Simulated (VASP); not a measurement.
# Si3B5 (I4/mmm) in VASP: notebook, part 2 of 2

VASP 6.6.1.

### 3 Relaxation of cell and atoms, PBE

This run uses another cell than the first one, of 10.84 Å³/atom.

INCAR

```
PREC = Accurate
ENCUT = 500
EDIFF = 1E-7
ISMEAR = 0
SIGMA = 0.2
LREAL = False
LASPH = True
NELM = 120
ALGO = Normal
ISIF = 3
LWAVE = False
LCHARG = False
GGA = PE
IBRION = 2
NSW = 36
EDIFFG = -0.08
GGA_COMPAT = False
NELMIN = 4
```

KPOINTS

```
regular mesh
0
Gamma
  5 5 5
```

POSCAR

```
Si3B5
1.0
   -2.5508098200      2.5508098200      3.3334234400
    2.5508098200     -2.5508098200      3.3334234400
    2.5508098200      2.5508098200     -3.3334234400
Si B
3 5
Direct
    0.0000000000      0.0000000000      0.0000000000
    0.2606297600      0.2606297600      0.0000000000
    0.7393702400      0.7393702400      0.0000000000
    0.5000000000      0.8897262300      0.3897262300
    0.5000000000      0.1102737700      0.6102737700
    0.1102737700      0.5000000000      0.6102737700
    0.8897262300      0.5000000000      0.3897262300
    0.5000000000      0.5000000000      0.0000000000
```

Potentials or basis: VASP PAW PBE potentials, release 64 (Si, B).

Launch:

```
$ cat potpaw_PBE.64/Si/POTCAR potpaw_PBE.64/B/POTCAR > POTCAR
$ mpirun -np 1 vasp_std > vasp.out
```

OUTCAR:

```text
PREC = Accurate
   ENCUT = 500
   EDIFF = 1E-7
   ISMEAR = 0
   LREAL = False
   LASPH = True
   NELM = 120
   ISIF = 3
   GGA = PE
   IBRION = 2
   NSW = 36
   EDIFFG = -0.08
   NELMIN = 4

 ion  position               nearest neighbor table
   1  0.000  0.000  0.000-   2 1.74   3 1.74   5 2.61   6 2.61   4 2.61   7 2.61   6 2.61   7 2.61
                             5 2.61   4 2.61
   2  0.261  0.261  0.000-   8 1.60   1 1.74   7 2.55   5 2.55   6 2.55   4 2.55
   3  0.739  0.739  0.000-   8 1.60   1 1.74   7 2.55   4 2.55   5 2.55   6 2.55
   4  0.500  0.890  0.390-   5 1.13   8 1.99   3 2.55   2 2.55   1 2.61   1 2.61
   5  0.500  0.110  0.610-   4 1.13   8 1.99   3 2.55   2 2.55   1 2.61   1 2.61
   6  0.110  0.500  0.610-   7 1.13   8 1.99   3 2.55   2 2.55   1 2.61   1 2.61
   7  0.890  0.500  0.390-   6 1.13   8 1.99   3 2.55   2 2.55   1 2.61   1 2.61
   8  0.500  0.500  0.000-   2 1.60   3 1.60   4 1.99   5 1.99   6 1.99   7 1.99

  LATTYP: Found a body centered tetragonal cell.
 ALAT       =     5.1016196400
 C/A-ratio  =     1.3068098664

  Lattice vectors:

 A1 = (  -2.5508098200,   2.5508098200,   3.3334234400)
 A2 = (   2.5508098200,  -2.5508098200,   3.3334234400)
 A3 = (   2.5508098200,   2.5508098200,  -3.3334234400)

Analysis of symmetry for initial positions (statically):
=====================================================================
 Subroutine PRICEL returns:
 Original cell was already a primitive cell.

 Routine SETGRP: Setting up the symmetry group for a
 body centered tetragonal supercell.

 Subroutine GETGRP returns: Found 16 space group operations
 (whereof 16 operations were pure point group operations)
 out of a pool of 16 trial point group operations.

The static configuration has the point symmetry D_4h.

Analysis of symmetry for dynamics (positions and initial velocities):
=====================================================================
 Subroutine PRICEL returns:
 Original cell was already a primitive cell.

 Routine SETGRP: Setting up the symmetry group for a
 body centered tetragonal supercell.

 Subroutine GETGRP returns: Found 16 space group operations
 (whereof 16 operations were pure point group operations)
 out of a pool of 16 trial point group operations.

The dynamic configuration has the point symmetry D_4h.

 Subroutine INISYM returns: Found 16 space group operations
 (whereof 16 operations are pure point group operations),
 and found     1 'primitive' translations

----------------------------------------------------------------------------------------

                                     Primitive cell

  volume of cell :      86.7574

  direct lattice vectors                    reciprocal lattice vectors
    -2.550809820  2.550809820  3.333423440     0.000000000  0.196016181  0.149995945
     2.550809820 -2.550809820  3.333423440     0.196016181  0.000000000  0.149995945
     2.550809820  2.550809820 -3.333423440     0.196016181  0.196016181  0.000000000

  length of vectors
     4.911717959  4.911717959  4.911717959     0.246822055  0.246822055  0.277208742

  position of ions in fractional coordinates (direct lattice)
     0.000000000  0.000000000  0.000000000
     0.260629760  0.260629760  0.000000000
     0.739370240  0.739370240  0.000000000
     0.500000000  0.889726230  0.389726230
     0.500000000  0.110273770  0.610273770
     0.110273770  0.500000000  0.610273770
[... 33 lines left out ...]
     0.000000000  0.000000000  0.000000000

 Subroutine IBZKPT returns following result:
 ===========================================

 Found     18 irreducible k-points:

 Following reciprocal coordinates:
            Coordinates               Weight
  0.000000  0.000000  0.000000      1.000000
  0.200000  0.000000 -0.000000      8.000000
  0.400000  0.000000 -0.000000      8.000000
  0.200000  0.200000 -0.000000      8.000000
  0.400000  0.200000  0.000000     16.000000
 -0.400000  0.200000  0.000000     16.000000
[... 10 lines left out ...]
 -0.400000  0.400000  0.400000      4.000000
 -0.400000 -0.400000  0.400000      2.000000
   k-points           NKPTS =     18   k-points in BZ     NKDIM =     18   number of bands    NBANDS=     18
   number of dos      NEDOS =    301   number of ions     NIONS =      8
   total plane-waves  NPLWV =  46656
   dimension x,y,z NGX =    36 NGY =   36 NGZ =   36
   dimension x,y,z NGXF=    72 NGYF=   72 NGZF=   72
   ions per type =               3   5
   NGX,Y,Z   is equivalent  to a cutoff of  12.18, 12.18, 12.18 a.u.
   NGXF,Y,Z  is equivalent  to a cutoff of  24.37, 24.37, 24.37 a.u.
 SYSTEM =  unknown system
   PREC   = accura    normal or accurate (medium, high low for compatibility)
   ISTART =      0    job   : 0-new  1-cont  2-samecut
   ICHARG =      2    charge: 1-file 2-atom 10-const
   ISPIN  =      1    spin polarized calculation?
   LNONCOLLINEAR =      F non collinear calculations
   LSORBIT =      F    spin-orbit coupling
   LASPH  =      T    aspherical Exc in radial PAW
   ENCUT  =  500.0 eV  36.75 Ry    6.06 a.u.   8.96  8.96  8.96*2*pi/ulx,y,z
   NELM   =    120;   NELMIN=  4; NELMDL= -5     # of ELM steps
   EDIFF  = 0.1E-06   stopping-criterion for ELM
   LREAL  =      F    real-space projection
   EDIFFG = -.8E-01   stopping-criterion for IOM
   NSW    =     36    number of steps for IOM
   IBRION =      2    ionic relax: 0-MD 1-quasi-New 2-CG
   NFREE  =      1    steps in history (QN), initial steepest desc. (CG)
   ISIF   =      3    stress and relaxation
   ISYM   =      2    0-nonsym 1-usesym 2-fastsym
   POTIM  = 0.5000    time-step for ionic-motion
   TEBEG  =    0.0;   TEEND  =   0.0 temperature during run
   PSTRESS=    0.0 pullay stress
   NELECT =      27.0000    total number of electrons
   NUPDOWN=      -1.0000    fix difference up-down
   EMIN   =  10.00;   EMAX   =-10.00  energy-range for DOS
   EFERMI =   0.00;   METHOD = LEGACY
   ISMEAR =     0;   SIGMA  =   0.20  broadening in eV -4-tet -1-fermi 0-gaus
   EFERMI_NEDOS =   21; number of points for ismear=-14 and -15
   IALGO  =     38    algorithm
   IMIX   =      4    mixing-type and parameters
     AMIX     =   0.40;   BMIX     =  1.00
     AMIX_MAG =   1.60;   BMIX_MAG =  1.00
  volume/ion in A,a.u.               =      10.84        73.18
  Fermi-wavevector in a.u.,A,eV,Ry     =   1.109415  2.096490 16.746061  1.230801
  Thomas-Fermi vector in A             =   2.245954
   LORBIT       =      0    0 simple, 1 ext, 2 COOP (PROOUT), +10 PAW based schemes
   GGA     = PE    functional components
   LHFCALC =     F    Hartree Fock is set to
   AEXX    =    0.0000 exact exchange contribution
   IVDW    =     0    specifies the selected vdW correction
   LEPSILON=     F    determine dielectric tensor
   LRPA    =     F    only Hartree local field effects (RPA)
 conjugate gradient relaxation of ions
 non-spin polarized calculation
 Gauss-broadening in eV      SIGMA  =   0.20
  energy-cutoff  :      500.00
  volume of cell :       86.76
 maximum number of plane-waves:      2220
   NGX = 17   NGY = 17   NGZ = 17

--------------------------------------- Ionic step        1  -------------------------------------------

 number of electron      27.0000002 magnetization

 Free energy of the ion-electron system (eV)
  ---------------------------------------------------
  ext. energy  EPLUGINS =         0.00000000
  ---------------------------------------------------
  free energy    TOTEN  =       -18.56946169 eV

  energy without entropy =      -18.52672659  energy(sigma->0) =      -18.54809414

------------------------ aborting loop because EDIFF is reached ----------------------------------------

  FORCE on cell =-STRESS in cart. coord.  units (eV):
  Direction    XX          YY          ZZ          XY          YZ          ZX
  --------------------------------------------------------------------------------------
  -------------------------------------------------------------------------------------
  Total       28.0612605     28.0612605     94.0906468      0.0000000      0.0000000      0.0000000
  in kB      518.2163613    518.2163613   1737.6023682      0.0000000      0.0000000      0.0000000
  external PRESSURE =     924.6783636 kB  Pullay stress =       0.0000000 kB
[... 868 lines left out ...]
      5      -3.1927      2.00000
      6      -3.0668      2.00000
[... 10 lines left out ...]
     17       7.2259      0.00000
     18       7.2259      0.00000

[... ionic steps 4 to 20 ...]

--------------------------------------- Ionic step       21  -------------------------------------------

 number of electron      27.0000000 magnetization

------------------------ aborting loop because EDIFF is reached ----------------------------------------
[... 79 lines left out ...]
--------------------------------------- Ionic step       23  -------------------------------------------

 number of electron      27.0000000 magnetization

 Free energy of the ion-electron system (eV)
  ---------------------------------------------------
  ext. energy  EPLUGINS =         0.00000000
  ---------------------------------------------------
  free energy    TOTEN  =       -41.36965542 eV

  energy without entropy =      -41.32410166  energy(sigma->0) =      -41.34687854

 E-fermi :   5.8176     XC(G=0): -10.2144

 val. band max:        5.7361151616   @ k =  -0.4000   0.2000   0.0000
 cond. band min:       6.0160170122   @ k =   0.4000   0.2000   0.0000
 fundamental gap:      0.2799018506
 Fermi energy:         5.8175546537
[... 411 lines left out ...]
  FREE ENERGIE OF THE ION-ELECTRON SYSTEM (eV)
  ---------------------------------------------------
  free  energy   TOTEN  =       -41.3696554211 eV

  energy  without entropy=      -41.3241016649  energy(sigma->0) =      -41.34687854

 reached required accuracy - stopping structural energy minimisation
```

Run time: 9.7 min. Hardware: 1 thread of Intel Xeon 8481C, shared host; peak memory 0.21 GiB.

What came out:

```
Free energy                           : -41.3697 eV
Relaxed volume                        : 12.86 Å³/atom
Relaxed cell                          : a = 5.783 Å, b = 5.783 Å, c = 5.783 Å, α = 132.57°, β = 132.57°, γ = 69.33°
Space group after relaxing (to 0.1 Å) : I4/mmm (No. 139)
Pressure after relaxing               : 0.2 GPa
Largest force after relaxing          : 0.075 eV/Å
Band gap on the k mesh                : zero (an odd number of electrons rules out a gap without spin polarisation)
```

Forces in eV/Å, atoms in the order of the input:
```
Si   0.000  0.000  0.000
Si   0.000  0.000 -0.075
Si   0.000  0.000  0.075
B    0.025  0.000  0.000
B   -0.025  0.000  0.000
B    0.000 -0.025  0.000
B    0.000  0.025  0.000
B    0.000  0.000  0.000
```

Final structure:
```cif
data_structure
_symmetry_space_group_name_H-M 'P 1'
_symmetry_Int_Tables_number 1
_cell_length_a 5.7826
_cell_length_b 5.7826
_cell_length_c 5.7826
_cell_angle_alpha 132.571
_cell_angle_beta 132.571
_cell_angle_gamma 69.329
_cell_volume 102.90
loop_
_atom_site_label
_atom_site_type_symbol
_atom_site_fract_x
_atom_site_fract_y
_atom_site_fract_z
_atom_site_occupancy
Si1 Si 0.00000 0.00000 0.00000 1
Si2 Si 0.25589 0.25589 0.00000 1
Si3 Si 0.74411 0.74411 0.00000 1
B1 B 0.50000 0.83660 0.33660 1
B2 B 0.50000 0.16340 0.66340 1
B3 B 0.16340 0.50000 0.66340 1
B4 B 0.83660 0.50000 0.33660 1
B5 B 0.50000 0.50000 0.00000 1
```

Caveat: the volume moved by over 15 % at a fixed basis, so the end points are rough; an odd number of electrons without spin polarisation forces a metal; a magnetic or distorted state may lie lower; the relaxation stopped at a loose force limit of 0.08 eV/Å, so its end isn't a converged minimum.

The gap in the log of VASP goes by the Fermi energy; the results here count the filled bands.